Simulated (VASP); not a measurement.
A run of VASP 6.6.1 is set up as follows.

Contents of INCAR:

```
SYSTEM = Tl
PREC = Accurate
ENCUT = 500
EDIFF = 1E-6
ISMEAR = -1
SIGMA = 0.08
LREAL = .FALSE.
LASPH = .TRUE.
NELM = 200
ALGO = Normal
ISIF = 2
LWAVE = .FALSE.
LCHARG = .FALSE.
MAGMOM = 0 0 0
LORBIT = 11
LSORBIT = .TRUE.
GGA_COMPAT = .FALSE.
LORBMOM = .TRUE.
GGA = PE
NBANDS = 24
```

File KPOINTS:

```
Automatic mesh
0
G
  13 13 13
  0 0 0
```

Contents of POSCAR:

```
Tl
1.0
    3.2514303143      0.0000000000      0.0000000000
    0.0000000000      3.2514303143      0.0000000000
    0.0000000000      0.0000000000      3.2514303143
Tl
1
Direct
    0.0000000000      0.0000000000      0.0000000000
```

Potentials or basis: VASP PAW PBE potentials, release 64 (Tl_d).

The run is started by

```sh
$ cat potpaw_PBE.64/Tl_d/POTCAR > POTCAR
$ mpirun -np 1 vasp_ncl > vasp.out
```

(1) Estimate the net moment.

(2) What does it give for the pressure?

Results:

(1) 0.00 μB per cell.

(2) -0.3 GPa.

Timing: the PBE single point with spin-orbit coupling behind this needed 55 s of wall time on one MPI rank of Intel Xeon (Emerald Rapids). The host was shared with other jobs.
